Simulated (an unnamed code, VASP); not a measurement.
## One calculation of Ir, two programs

```
CELL_PARAMETERS angstrom
2.71906 0.00000 0.00000
-1.35953 2.35477 0.08830
0.00000 0.16530 4.40793
ATOMIC_POSITIONS crystal
Ir 0.66667 0.33333 0.75000
Ir 0.33333 0.66667 0.25000
```

Change from the starting cell: strain +0.0750 x Voigt [0, 0, 0, 1, 0, 0], atoms carried along.

Alike in both runs: task single point; functional PBEsol; k mesh 24 × 24 × 14; occupations gaussian, width 0.15 eV; no spin polarisation.

```csv
,VASP,unnamed code
version,VASP 6.6.1,unnamed code
potentials or method,"VASP PAW PBE potentials, release 64 (Ir)","scalar-relativistic, plane waves, PAW"
plane-wave cutoff (eV),520,420
valence electrons in the cell,18,34
```

```tsv
	VASP	unnamed code	unnamed code less VASP
gap on the k mesh at the Fermi level (eV)	none	none	-
pressure (GPa)	2.7	1.7	-0.98
traceless stress, the component that is largest in VASP (GPa)	-7.94	-7.84	+0.105
rms of the force components (eV/Å)	0.076	0.075	-0.0006
```

VASP's potentials were made for PBE, not for PBEsol. Atom by atom the forces differ by 0.001 eV/Å (rms over components). A gap of «none» marks a metal or a gap that the smearing closes. VASP's potentials hold 18 valence electrons a cell and the unnamed code's 34, so a difference there can come from the potentials and not from the codes.

Spin-orbit coupling is off throughout.

How long it took:

- unnamed code: 36 s of wall time on 1 thread of an Intel Xeon Platinum 8488C (Sapphire Rapids), started by `dft run input.yaml --threads 1 --pin off --max-ram 2560MiB --backend cpu --events-out ev --progress --plain --runs-dir out`.

Each run was timed once on a host shared with other jobs, which can slow it. A run may also have computed things that aren't shown. The unnamed code was a development build.
